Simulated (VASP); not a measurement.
Runs of VASP 6.6.1 on InGaN2. The structure is that of space group P3m1 (No. 156), or close to it. The cells are those of the table. 

| cell | smearing | gap on the mesh (eV) | pressure (GPa) | largest force (eV/Å) |
| --- | --- | --- | --- | --- |
| a = 3.330, b = 3.330, c = 5.438 Å, angles 90.0, 90.0, 120.0°, 4 atoms | methfessel-paxton 0.117 eV | 0.83 | 6.0 | 0.16 |
| a = 3.444, b = 3.444, c = 5.625 Å, angles 90.0, 90.0, 120.0°, 4 atoms | methfessel-paxton 0.0506 eV | (b) | -9.5 | 0.17 |
| a = 3.399, b = 3.399, c = 5.552 Å, angles 90.0, 90.0, 120.0°, 4 atoms | methfessel-paxton 0.077 eV | 0.54 | (c) | 0.05 |
| a = 3.353, b = 3.353, c = 5.477 Å, angles 90.0, 90.0, 120.0°, 4 atoms | methfessel-paxton 0.104 eV | (a) | 2.2 | 0.08 |
| a = 3.376, b = 3.376, c = 5.514 Å, angles 90.0, 90.0, 120.0°, 4 atoms | methfessel-paxton 0.0903 eV | 0.64 | -1.2 | 0.03 |

Alike in all rows: task single point; level r2SCAN; potentials or basis VASP PAW PBE potentials, release 64 (In_d, Ga_d, N); no spin polarisation; k mesh 6 × 6 × 3; cutoff (eV) 660.

Task: Fill in the values left out.

Result: (a) 0.73; (b) 0.36; (c) -4.3.

Caveats: the PAW data sets were made with another functional, which shifts forces and pressure a little; spin-orbit coupling is left out, which moves the levels of the heavy elements; semilocal functionals underestimate gaps, and a narrow one can read as zero (at least some runs); the cell stands under tension (at least some runs); the cell stands under pressure (at least some runs).

A k mesh can miss the band edges, and the runs leave out spin-orbit coupling on Ga, In.

Timing: 5 timed runs behind this (r2SCAN single point; inputs of 4 atoms) took 2.9 to 4.7 min of wall time each (median 3.6 min), on one MPI rank of Intel Xeon 8259CL. Launch command: `mpirun -np 1 vasp_std > vasp.out`. The hosts were shared with other jobs, which can slow a run.
